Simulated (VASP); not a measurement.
Input of a VASP 6.6.1 run:

INCAR

```
PREC = Accurate
ENCUT = 500
EDIFF = 1E-6
ISMEAR = -1
SIGMA = 0.15
LREAL = F
LASPH = T
NELM = 200
ALGO = Normal
ISIF = 2
LWAVE = F
LCHARG = F
ISPIN = 2
MAGMOM = 3 -3
LORBIT = 11
LMAXMIX = 4
GGA = PS
NBANDS = 23
GGA_COMPAT = F
```

File KPOINTS:

```
regular mesh
0
Gamma
  10 10 10
```

File POSCAR:

```
Cr
1.0
    2.9688990000      0.0000000000      0.0000000000
    0.0000000000      2.9688990000      0.0000000000
    0.0000000000      0.0000000000      2.9688990000
Cr
2
Direct
    0.0000000000      0.0000000000      0.0000000000
    0.5000000000      0.5000000000      0.5000000000
```

Potentials or basis: VASP PAW PBE potentials, release 64 (Cr_pv).

Command:

```bash
$ cat potpaw_PBE.64/Cr_pv/POTCAR > POTCAR
$ mpirun -np 1 vasp_std > vasp.out
```

(1) What does it give for the band gap on the k mesh?

(2) Predict the net moment.

(3) Estimate the pressure.

(4) Estimate the site moments.

## Answers

(1) zero (filled and empty bands overlap).

(2) 0.00 μB per cell.

(3) -22.5 GPa.

(4) Cr +1.65, -1.65 μB.

Caveat: the cell stands under tension; an empty level that is flat over the whole mesh can mark a ghost state of the potentials, or a narrow d or f band; the antiferromagnetic order is the one typed at the start, and another may lie lower; the PAW data sets were made with another functional, which shifts forces and pressure a little.

Time and hardware: the PBEsol single point behind this (2 atoms in its input) needed 49 s of wall time on one MPI rank of Intel Xeon 8481C. The machine was shared with other jobs, which can slow a run.
